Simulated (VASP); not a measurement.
# Mg4Se (P-3m1) in VASP: notebook

The runs below take Mg4Se through single point, with PBE.

Everything below comes from runs of VASP 6.6.1. Logs are shortened: lines on timing, memory, paths and dates and some standing lists are left out, and cuts for length are marked.

## 1. The cell of the first run

Symmetry: P-3m1, No. 164, trigonal system. The conventional cell has a = 3.674 Å, b = 3.674 Å, c = 20.782 Å, α = 90.00°, β = 90.00°, γ = 120.00°. Within 3.5 Å of Mg (site symmetry -3m) lie 6 Se at 2.69 Å. Mg (site symmetry 3m) has 3 Se at 2.68 Å and 3 Mg at 3.21 Å within 3.5 Å. Within 4.1 Å of Mg (site symmetry 3m) lie 12 Mg at 3.15 to 3.67 Å. Mg (site symmetry -3m) has 12 Mg at 3.17 to 3.67 Å within 4.2 Å. Within 4.1 Å of Mg (site symmetry 3m) lie 12 Mg at 3.15 to 3.67 Å. Within 3.5 Å of Se (site symmetry 3m) lie 6 Mg at 2.68 to 2.69 Å.

## 2. Single point, PBE

Input file INCAR:

```
SYSTEM = Mg4Se
  PREC = Accurate
  ENCUT = 600
  EDIFF = 1E-6
  ISMEAR = 0
  SIGMA = 0.1
  LREAL = .FALSE.
  LASPH = .TRUE.
  NELM = 120
  ALGO = Normal
  ISIF = 2
  LWAVE = .FALSE.
  LCHARG = .FALSE.
  GGA = PE
  NBANDS = 25
  GGA_COMPAT = .FALSE.
```

Input file KPOINTS:

```
Automatic mesh
0
G
  6 6 1
  0 0 0
```

Input file POSCAR:

```
Mg4Se
1.0
    3.6742717428      0.0000000000      0.0000000000
   -1.8371358714      3.1820126697      0.0000000000
    0.0000000000      0.0000000000     20.7816011945
Mg Se
8 2
Direct
    0.0000000000      0.0000000000      0.5000000000
    0.6666666667      0.3333333333      0.6583797173
    0.3333333333      0.6666666667      0.3416202827
    0.6666666667      0.3333333333      0.1135136077
    0.0000000000      0.0000000000      0.0000000000
    0.3333333333      0.6666666667      0.8864863923
    0.0000000000      0.0000000000      0.7742170201
    0.0000000000      0.0000000000      0.2257829799
    0.6666666667      0.3333333333      0.4204382633
    0.3333333333      0.6666666667      0.5795617367
```

Potentials or basis: VASP PAW PBE potentials, release 64 (Mg, Se).

Launch:

```sh
cat potpaw_PBE.64/Mg/POTCAR potpaw_PBE.64/Se/POTCAR > POTCAR
mpirun -np 1 vasp_std > vasp.out
```

OUTCAR:

```text
SYSTEM = Mg4Se
   PREC = Accurate
   ENCUT = 600
   EDIFF = 1E-6
   ISMEAR = 0
   LREAL = .FALSE.
   LASPH = .TRUE.
   NELM = 120
   ISIF = 2
   GGA = PE

 ion  position               nearest neighbor table
   1  0.000  0.000  0.500-   9 2.69  10 2.69   9 2.69  10 2.69   9 2.69  10 2.69
   2  0.667  0.333  0.658-  10 2.68  10 2.68  10 2.68   7 3.21   7 3.21   7 3.21
   3  0.333  0.667  0.342-   9 2.68   9 2.68   9 2.68   8 3.21   8 3.21   8 3.21
   4  0.667  0.333  0.114-   8 3.15   8 3.15   8 3.15   5 3.17   5 3.17   5 3.17
   5  0.000  0.000  0.000-   4 3.17   6 3.17   4 3.17   6 3.17   4 3.17   6 3.17
   6  0.333  0.667  0.886-   7 3.15   7 3.15   7 3.15   5 3.17   5 3.17   5 3.17
   7  0.000  0.000  0.774-   6 3.15   6 3.15   6 3.15   2 3.21   2 3.21   2 3.21
   8  0.000  0.000  0.226-   4 3.15   4 3.15   4 3.15   3 3.21   3 3.21   3 3.21
   9  0.667  0.333  0.420-   3 2.68   3 2.68   3 2.68   1 2.69   1 2.69   1 2.69
  10  0.333  0.667  0.580-   2 2.68   2 2.68   2 2.68   1 2.69   1 2.69   1 2.69

  LATTYP: Found a hexagonal cell.
 ALAT       =     3.6742717428
 C/A-ratio  =     5.6559782861

  Lattice vectors:

 A1 = (   3.6742717428,   0.0000000000,   0.0000000000)
 A2 = (  -1.8371358714,   3.1820126697,   0.0000000000)
 A3 = (   0.0000000000,   0.0000000000,  20.7816011945)

Analysis of symmetry for initial positions (statically):
=====================================================================
 Subroutine PRICEL returns:
 Original cell was already a primitive cell.

 Routine SETGRP: Setting up the symmetry group for a
 hexagonal supercell.

 Subroutine GETGRP returns: Found 12 space group operations
 (whereof 12 operations were pure point group operations)
 out of a pool of 24 trial point group operations.

The static configuration has the point symmetry D_3d.

Analysis of symmetry for dynamics (positions and initial velocities):
=====================================================================
 Subroutine PRICEL returns:
 Original cell was already a primitive cell.

 Routine SETGRP: Setting up the symmetry group for a
 hexagonal supercell.

 Subroutine GETGRP returns: Found 12 space group operations
 (whereof 12 operations were pure point group operations)
 out of a pool of 24 trial point group operations.

The dynamic configuration has the point symmetry D_3d.

 Subroutine INISYM returns: Found 12 space group operations
 (whereof 12 operations are pure point group operations),
 and found     1 'primitive' translations
[... 100 lines left out ...]
   ISYM   =      2    0-nonsym 1-usesym 2-fastsym
   POTIM  = 0.5000    time-step for ionic-motion
   TEBEG  =    0.0;   TEEND  =   0.0 temperature during run
   PSTRESS=    0.0 pullay stress
   NELECT =      28.0000    total number of electrons
   NUPDOWN=      -1.0000    fix difference up-down
   EMIN   =  10.00;   EMAX   =-10.00  energy-range for DOS
   EFERMI =   0.00;   METHOD = LEGACY
   ISMEAR =     0;   SIGMA  =   0.10  broadening in eV -4-tet -1-fermi 0-gaus
   EFERMI_NEDOS =   21; number of points for ismear=-14 and -15
   IALGO  =     38    algorithm
   IMIX   =      4    mixing-type and parameters
     AMIX     =   0.40;   BMIX     =  1.00
     AMIX_MAG =   1.60;   BMIX_MAG =  1.00
  volume/ion in A,a.u.               =      24.30       163.96
  Fermi-wavevector in a.u.,A,eV,Ry     =   0.796667  1.505482  8.635321  0.634678
  Thomas-Fermi vector in A             =   1.903234
   LORBIT       =      0    0 simple, 1 ext, 2 COOP (PROOUT), +10 PAW based schemes
   GGA     = PE    functional components
   LHFCALC =     F    Hartree Fock is set to
   AEXX    =    0.0000 exact exchange contribution
   IVDW    =     0    specifies the selected vdW correction
   LEPSILON=     F    determine dielectric tensor
   LRPA    =     F    only Hartree local field effects (RPA)
 non-spin polarized calculation
 Gauss-broadening in eV      SIGMA  =   0.10
  energy-cutoff  :      600.00
  volume of cell :      242.97
 maximum number of plane-waves:      8165
 NGX is ok and might be reduce to    30

 number of electron      27.9999999 magnetization

 Free energy of the ion-electron system (eV)
  ---------------------------------------------------
  ext. energy  EPLUGINS =         0.00000000
  ---------------------------------------------------
  free energy    TOTEN  =       -22.42025074 eV

  energy without entropy =      -22.40054216  energy(sigma->0) =      -22.41039645

 E-fermi :   2.7547     XC(G=0):  -8.4827

 val. band max:        2.5849893633   @ k =   0.5000   0.0000   0.0000
 cond. band min:       2.7735593989   @ k =   0.3333   0.3333   0.0000
 fundamental gap:      0.1885700356
 Fermi energy:         2.7546555066

 k-point     1 :       0.0000    0.0000    0.0000
  band No.  band energies     occupation
      1     -11.6298      2.00000
      2     -11.1358      2.00000
      3      -3.7710      2.00000
      4      -3.1816      2.00000
      5      -2.9836      2.00000
      6      -1.9318      2.00000
[... 185 lines left out ...]
     24       5.7186      0.00000
     25       5.7328      0.00000

------------------------ aborting loop because EDIFF is reached ----------------------------------------

  FORCE on cell =-STRESS in cart. coord.  units (eV):
  Direction    XX          YY          ZZ          XY          YZ          ZX
  --------------------------------------------------------------------------------------
  -------------------------------------------------------------------------------------
  Total       -0.1014042     -0.1014042     -0.0550627      0.0000000      0.0000000      0.0000000
  in kB       -0.6686740     -0.6686740     -0.3630912      0.0000000      0.0000000      0.0000000
  external PRESSURE =      -0.5668131 kB  Pullay stress =       0.0000000 kB

 VOLUME and BASIS-vectors are now :
 -----------------------------------------------------------------------------
  energy-cutoff  :      600.00
  volume of cell :      242.97
      direct lattice vectors                 reciprocal lattice vectors
     3.674271743  0.000000000  0.000000000     0.272162777  0.157133252  0.000000000
    -1.837135871  3.182012670  0.000000000     0.000000000  0.314266505  0.000000000
     0.000000000  0.000000000 20.781601194     0.000000000  0.000000000  0.048119488

 POSITION                                       TOTAL-FORCE (eV/Angst)
 -----------------------------------------------------------------------------------
      0.00000      0.00000     10.39080        -0.000000     -0.000000      0.000000
      1.83714      1.06067     13.68218        -0.000000     -0.000000     -0.007855
     -0.00000      2.12134      7.09942        -0.000000      0.000000      0.007855
      1.83714      1.06067      2.35899        -0.000000      0.000000     -0.011534
      0.00000      0.00000      0.00000        -0.000000     -0.000000      0.000000
     -0.00000      2.12134     18.42261        -0.000000     -0.000000      0.011534
      0.00000      0.00000     16.08947        -0.000000     -0.000000     -0.005000
      0.00000      0.00000      4.69213        -0.000000      0.000000      0.005000
      1.83714      1.06067      8.73738        -0.000000      0.000000     -0.000386
     -0.00000      2.12134     12.04422         0.000000     -0.000000      0.000386
 -----------------------------------------------------------------------------------
    total drift:                               -0.000000     -0.000000     -0.000000

  FREE ENERGIE OF THE ION-ELECTRON SYSTEM (eV)
  ---------------------------------------------------
  free  energy   TOTEN  =       -22.4202507352 eV

  energy  without entropy=      -22.4005421554  energy(sigma->0) =      -22.41039645
```

stdout:

```text
POSCAR found type information on POSCAR MgSe
 POSCAR found :  2 types and      10 ions
 scaLAPACK will be used
 LDA part: xc-table for (Slater+PW92), standard interpolation
 POSCAR, INCAR and KPOINTS ok, starting setup
 FFT: planning ... GRIDC
 FFT: planning ... GRID_SOFT
 FFT: planning ... GRID
 WAVECAR not read
 entering main loop
```

Wall time 1.8 min (1 thread of Intel Xeon 8481C, shared host); peak memory 0.4 GiB.

What came out:

- Free energy: -22.4203 eV
- Pressure: -0.1 GPa
- Largest force: 0.012 eV/Å
- Band gap on the k mesh: zero (bands 14 and 15 overlap by 0.90 eV)

Forces in eV/Å, atoms in the order of the input:
```
Mg   0.000  0.000  0.000
Mg   0.000  0.000 -0.008
Mg   0.000  0.000  0.008
Mg   0.000  0.000 -0.012
Mg   0.000  0.000  0.000
Mg   0.000  0.000  0.012
Mg   0.000  0.000 -0.005
Mg   0.000  0.000  0.005
Se   0.000  0.000  0.000
Se   0.000  0.000  0.000
```

## 3. Single point, PBE

Input file INCAR:

```
ALGO     = Normal         # electronic algorithm
EDIFF    = 1E-6           # SCF threshold, eV
ENCUT    = 600            # plane-wave cutoff, eV
GGA      = PE             # functional
GGA_COMPAT= False        
ISIF     = 2              # what is computed and relaxed
ISMEAR   = 0              # smearing method
LASPH    = True           # aspherical terms in the spheres
LCHARG   = False          # write CHGCAR
LREAL    = False          # projectors in reciprocal space
LWAVE    = False          # write WAVECAR
NBANDS   = 25             # bands
NELM     = 120            # most SCF steps
PREC     = Accurate       # precision mode
SIGMA    = 0.2            # smearing width, eV
```

Input file KPOINTS:

```
k-points
0
Gamma
  6 6 1
```

Input file POSCAR:

```
Mg4Se
1.0
    3.6361902052      0.0000000000      0.0000000000
   -1.8180951026      3.1490330907      0.0000000000
    0.0000000000      0.0000000000     21.2202784469
Mg Se
8 2
Direct
    0.0000000000      1.0000000000      0.0000000000
    0.6666666667      0.3333333333      0.1559914064
    0.3333333333      0.6666666667      0.8440085936
    0.6666666667      0.3333333333      0.6140845419
    1.0000000000      0.0000000000      0.5000000000
    0.3333333333      0.6666666667      0.3859154581
    0.0000000000      0.0000000000      0.2714639603
    0.0000000000      1.0000000000      0.7285360397
    0.6666666667      0.3333333333      0.9218228831
    0.3333333333      0.6666666667      0.0781771169
```

Potentials or basis: VASP PAW PBE potentials, release 64 (Mg, Se).

Launch:

```sh
cat potpaw_PBE.64/Mg/POTCAR potpaw_PBE.64/Se/POTCAR > POTCAR
mpirun -np 1 vasp_std > vasp.out
```

It took 74 s on 1 thread of Intel Xeon 8481C, shared host; peak memory 0.41 GiB.

It converged, with:

* Free energy: -22.4111 eV
* Pressure: 0.0 GPa
* Largest force: 0.057 eV/Å
* Band gap on the k mesh: zero (bands 14 and 15 overlap by 0.83 eV)

Forces in eV/Å, atoms in the order of the input:
```
Mg   0.000  0.000  0.000
Mg   0.000  0.000  0.048
Mg   0.000  0.000 -0.048
Mg   0.000  0.000  0.031
Mg   0.000  0.000  0.000
Mg   0.000  0.000 -0.031
Mg   0.000  0.000  0.057
Mg   0.000  0.000 -0.057
Se   0.000  0.000 -0.035
Se   0.000  0.000  0.035
```

Stress tensor (GPa, compression positive):
```
 0.56  0.00  0.00
 0.00  0.56  0.00
 0.00  0.00 -1.12
```

Levels at points of the mesh, in eV from the Fermi level:
| k point | band 12 | band 13 | band 14 | band 15 | band 16 | band 17 |
| --- | --- | --- | --- | --- | --- | --- |
| (0.00, 0.00, 0.00) | -0.99 | -0.99 | -0.68 | 0.80 | 2.98 | 3.18 |
| (0.50, 0.00, 0.00) | -1.72 | -1.12 | -1.04 | -0.56 | -0.14 | 0.81 |

The gap in the log of VASP goes by the Fermi energy; the results here count the filled bands.